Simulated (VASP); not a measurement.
# CsH (Fm-3m) in VASP: a series of runs

CsH is run at these levels: PBEsol; tasks: single point, relaxation of cell and atoms.

All numbers are computed with VASP 6.6.1; they aren't measurements. Logs are shortened: lines on timing, memory, paths and dates and some standing lists are left out, and cuts for length are marked.

### 1 The cell of the first run

Symmetry: Fm-3m, No. 225, cubic system. The conventional cell has a = 6.247 Å, b = 6.247 Å, c = 6.247 Å, α = 90.00°, β = 90.00°, γ = 90.00°. Within 4.1 Å of Cs (site symmetry m-3m) lie 6 H at 3.12 Å. H (site symmetry m-3m) has 6 Cs at 3.12 Å within 4.1 Å.

### 2 Single point, PBEsol

File INCAR:

```
PREC     = Accurate       # precision mode
ENCUT    = 500            # plane-wave cutoff, eV
EDIFF    = 1E-6           # SCF threshold, eV
ISMEAR   = -1             # smearing method
SIGMA    = 0.02           # smearing width, eV
LREAL    = F              # projectors in reciprocal space
LASPH    = T              # aspherical terms in the spheres
NELM     = 120            # most SCF steps
ALGO     = Normal         # electronic algorithm
ISIF     = 2              # what is computed and relaxed
LWAVE    = F              # write WAVECAR
LCHARG   = F              # write CHGCAR
GGA      = PS             # functional
NBANDS   = 12             # bands
GGA_COMPAT= F
```

File KPOINTS:

```
Automatic mesh
0
Gamma
  5 5 5
```

File POSCAR:

```
CsH
1.0
    0.0000000000      3.1232630522      3.1232630522
    3.1232630522      0.0000000000      3.1232630522
    3.1232630522      3.1232630522      0.0000000000
Cs H
1 1
Direct
    0.0000000000      0.0000000000      0.0000000000
    0.5000000000      0.5000000000      0.5000000000
```

Potentials or basis: VASP PAW PBE potentials, release 64 (Cs_sv, H).

Command:

```
> cat potpaw_PBE.64/Cs_sv/POTCAR potpaw_PBE.64/H/POTCAR > POTCAR
> mpirun -np 1 vasp_std > vasp.out
```

OUTCAR:

```text
PREC = Accurate
   ENCUT = 500
   EDIFF = 1E-6
   ISMEAR = -1
   LREAL = F
   LASPH = T
   NELM = 120
   ISIF = 2
   GGA = PS

 ion  position               nearest neighbor table
   1  0.000  0.000  0.000-
   2  0.500  0.500  0.500-

  LATTYP: Found a face centered cubic cell.
 ALAT       =     6.2465261044

  Lattice vectors:

 A1 = (   0.0000000000,   3.1232630522,   3.1232630522)
 A2 = (   3.1232630522,   0.0000000000,   3.1232630522)
 A3 = (   3.1232630522,   3.1232630522,   0.0000000000)

Analysis of symmetry for initial positions (statically):
=====================================================================
 Subroutine PRICEL returns:
 Original cell was already a primitive cell.

 Routine SETGRP: Setting up the symmetry group for a
 face centered cubic supercell.

 Subroutine GETGRP returns: Found 48 space group operations
 (whereof 48 operations were pure point group operations)
 out of a pool of 48 trial point group operations.

The static configuration has the point symmetry O_h .

Analysis of symmetry for dynamics (positions and initial velocities):
=====================================================================
 Subroutine PRICEL returns:
 Original cell was already a primitive cell.

 Routine SETGRP: Setting up the symmetry group for a
 face centered cubic supercell.

 Subroutine GETGRP returns: Found 48 space group operations
 (whereof 48 operations were pure point group operations)
 out of a pool of 48 trial point group operations.

The dynamic configuration has the point symmetry O_h .

 Subroutine INISYM returns: Found 48 space group operations
 (whereof 48 operations are pure point group operations),
 and found     1 'primitive' translations

----------------------------------------------------------------------------------------

                                     Primitive cell

  volume of cell :      60.9334

  direct lattice vectors                    reciprocal lattice vectors
     0.000000000  3.123263052  3.123263052    -0.160088981  0.160088981  0.160088981
     3.123263052  0.000000000  3.123263052     0.160088981 -0.160088981  0.160088981
     3.123263052  3.123263052  0.000000000     0.160088981  0.160088981 -0.160088981

  length of vectors
     4.416960967  4.416960967  4.416960967     0.277282249  0.277282249  0.277282249

  position of ions in fractional coordinates (direct lattice)
     0.000000000  0.000000000  0.000000000
[... 70 lines left out ...]
   ISYM   =      2    0-nonsym 1-usesym 2-fastsym
   POTIM  = 0.5000    time-step for ionic-motion
   TEBEG  =    0.0;   TEEND  =   0.0 temperature during run
   PSTRESS=    0.0 pullay stress
   NELECT =      10.0000    total number of electrons
   NUPDOWN=      -1.0000    fix difference up-down
   EMIN   =  10.00;   EMAX   =-10.00  energy-range for DOS
   EFERMI =   0.00;   METHOD = LEGACY
   ISMEAR =    -1;   SIGMA  =   0.02  broadening in eV -4-tet -1-fermi 0-gaus
   EFERMI_NEDOS =   21; number of points for ismear=-14 and -15
   IALGO  =     38    algorithm
   IMIX   =      4    mixing-type and parameters
     AMIX     =   0.40;   BMIX     =  1.00
     AMIX_MAG =   1.60;   BMIX_MAG =  1.00
  volume/ion in A,a.u.               =      30.47       205.60
  Fermi-wavevector in a.u.,A,eV,Ry     =   0.896306  1.693773 10.930435  0.803364
  Thomas-Fermi vector in A             =   2.018748
   LORBIT       =      0    0 simple, 1 ext, 2 COOP (PROOUT), +10 PAW based schemes
   GGA     = PS    functional components
   LHFCALC =     F    Hartree Fock is set to
   AEXX    =    0.0000 exact exchange contribution
   IVDW    =     0    specifies the selected vdW correction
   LEPSILON=     F    determine dielectric tensor
   LRPA    =     F    only Hartree local field effects (RPA)
 non-spin polarized calculation
  energy-cutoff  :      500.00
  volume of cell :       60.93
 maximum number of plane-waves:      1562
   NGX = 17   NGY = 17   NGZ = 17

 number of electron      10.0000000 magnetization

 number of electron       9.9999999 magnetization

 Free energy of the ion-electron system (eV)
  ---------------------------------------------------
  ext. energy  EPLUGINS =         0.00000000
  ---------------------------------------------------
  free energy    TOTEN  =        -4.58897468 eV

  energy without entropy =       -4.58897468  energy(sigma->0) =       -4.58897468

 E-fermi :   0.6375     XC(G=0):  -7.6398

 val. band max:        0.1323038462   @ k =   0.4000   0.0000   0.0000
 cond. band min:       2.7010368323   @ k =   0.4000   0.0000   0.0000
 fundamental gap:      2.5687329861
 Fermi energy:         0.6375137957

 k-point     1 :       0.0000    0.0000    0.0000
  band No.  band energies     occupation
      1     -21.1287      2.00000
      2      -7.4997      2.00000
      3      -7.4997      2.00000
      4      -7.4997      2.00000
      5      -1.5643      2.00000
      6       5.4718      0.00000
      7       5.4718      0.00000
      8       5.4718      0.00000
      9       6.3768      0.00000
     10       7.3652      0.00000
     11       7.3652      0.00000
     12       9.1863      0.00000
[... 121 lines left out ...]
 k-point    10 :      -0.4000    0.4000    0.2000
  band No.  band energies     occupation
      1     -21.0043      2.00000
      2      -8.2288      2.00000
      3      -7.9850      2.00000
      4      -7.7889      2.00000
      5      -0.4345      2.00000
      6       4.1132      0.00000
      7       4.2769      0.00000
      8       6.0239      0.00000
      9       8.1190      0.00000
     10       8.6308      0.00000
     11       9.0709      0.00000
     12      10.7826      0.00000

------------------------ aborting loop because EDIFF is reached ----------------------------------------

  FORCE on cell =-STRESS in cart. coord.  units (eV):
  Direction    XX          YY          ZZ          XY          YZ          ZX
  --------------------------------------------------------------------------------------
  -------------------------------------------------------------------------------------
  Total        0.0206923      0.0206923      0.0206923      0.0000000      0.0000000      0.0000000
  in kB        0.5440820      0.5440820      0.5440820      0.0000000      0.0000000      0.0000000
  external PRESSURE =       0.5440820 kB  Pullay stress =       0.0000000 kB

 VOLUME and BASIS-vectors are now :
 -----------------------------------------------------------------------------
  energy-cutoff  :      500.00
  volume of cell :       60.93
      direct lattice vectors                 reciprocal lattice vectors
     0.000000000  3.123263052  3.123263052    -0.160088981  0.160088981  0.160088981
     3.123263052  0.000000000  3.123263052     0.160088981 -0.160088981  0.160088981
     3.123263052  3.123263052  0.000000000     0.160088981  0.160088981 -0.160088981

 POSITION                                       TOTAL-FORCE (eV/Angst)
 -----------------------------------------------------------------------------------
      0.00000      0.00000      0.00000         0.000000     -0.000000      0.000000
      3.12326      3.12326      3.12326        -0.000000      0.000000     -0.000000
 -----------------------------------------------------------------------------------
    total drift:                                0.000000     -0.000000     -0.000000

  FREE ENERGIE OF THE ION-ELECTRON SYSTEM (eV)
  ---------------------------------------------------
  free  energy   TOTEN  =        -4.5889746777 eV

  energy  without entropy=       -4.5889746777  energy(sigma->0) =       -4.58897468
```

Run time: 10 s. Hardware: 1 thread of AMD EPYC 7R43 (Zen 3), shared host; peak memory 0.14 GiB.

Results:

- Free energy: -4.5890 eV
- Pressure: 0.1 GPa
- Band gap on the k mesh: 2.57 eV

Caveat: the PAW data sets were made with another functional, which shifts forces and pressure a little; spin-orbit coupling is left out, which moves the levels of the heavy elements; an odd mesh through Γ misses points on the zone boundary, where band edges can lie.

### 3 Relaxation of cell and atoms, PBEsol

This run uses another cell than the first one, of 32.46 Å³/atom.

File INCAR:

```
PREC = Accurate
ENCUT = 500
EDIFF = 1E-7
ISMEAR = -1
SIGMA = 0.02
LREAL = False
LASPH = True
NELM = 120
ALGO = Normal
ISIF = 3
LWAVE = False
LCHARG = False
GGA = PS
IBRION = 2
NSW = 60
EDIFFG = -0.03
GGA_COMPAT = False
NELMIN = 4
```

KPOINTS is that of step 2.

File POSCAR:

```
CsH
1.0
    0.0000000000      3.1900000000      3.1900000000
    3.1900000000      0.0000000000      3.1900000000
    3.1900000000      3.1900000000      0.0000000000
Cs H
1 1
Direct
    0.0000000000      0.0000000000      0.0000000000
    0.5000000000      0.5000000000      0.5000000000
```

Potentials or basis: VASP PAW PBE potentials, release 64 (Cs_sv, H).

Command:

```
> cat potpaw_PBE.64/Cs_sv/POTCAR potpaw_PBE.64/H/POTCAR > POTCAR
> mpirun -np 1 vasp_std > vasp.out
```

It took 30 s on 1 thread of AMD EPYC 7R43 (Zen 3), shared host; peak memory 0.17 GiB.

The run converged. Its results:

| Item | Value |
| --- | --- |
| Free energy | -4.5900 eV |
| Relaxed volume | 30.52 Å³/atom |
| Relaxed cell | a = 4.419 Å, b = 4.419 Å, c = 4.419 Å, α = 60.00°, β = 60.00°, γ = 60.00° |
| Space group after relaxing (to 0.1 Å) | Fm-3m (No. 225) |
| Energy gained by relaxing | 3.2 meV/atom |
| Ionic steps | 3 |
| Pressure after relaxing | 0.0 GPa |
| Band gap on the k mesh | 2.57 eV |

Step by step:
| step | energy change (eV) | largest force (eV/Å) | pressure (GPa) | volume (Å³) |
| --- | --- | --- | --- | --- |
| 1 | 0.0000 | 0.0000 | -0.54 | 64.92 |
| 2 | -0.0030 | 0.0000 | -0.40 | 63.91 |
| 3 | -0.0063 | 0.0000 | 0.04 | 61.03 |

Final structure:
```
CELL_PARAMETERS angstrom
0.00000 3.12500 3.12500
3.12500 0.00000 3.12500
3.12500 3.12500 0.00000
ATOMIC_POSITIONS crystal
Cs 0.00000 0.00000 0.00000
H 0.50000 0.50000 0.50000
```

Levels at points of the mesh, in eV from the valence-band top:
```csv
k point,band 3,band 4,band 5,band 6,band 7,band 8
"(0.00, 0.00, 0.00)",-7.63,-7.63,-1.69,5.34,5.34,5.34
```

Caveat: the PAW data sets were made with another functional, which shifts forces and pressure a little; spin-orbit coupling is left out, which moves the levels of the heavy elements; an odd mesh through Γ misses points on the zone boundary, where band edges can lie.
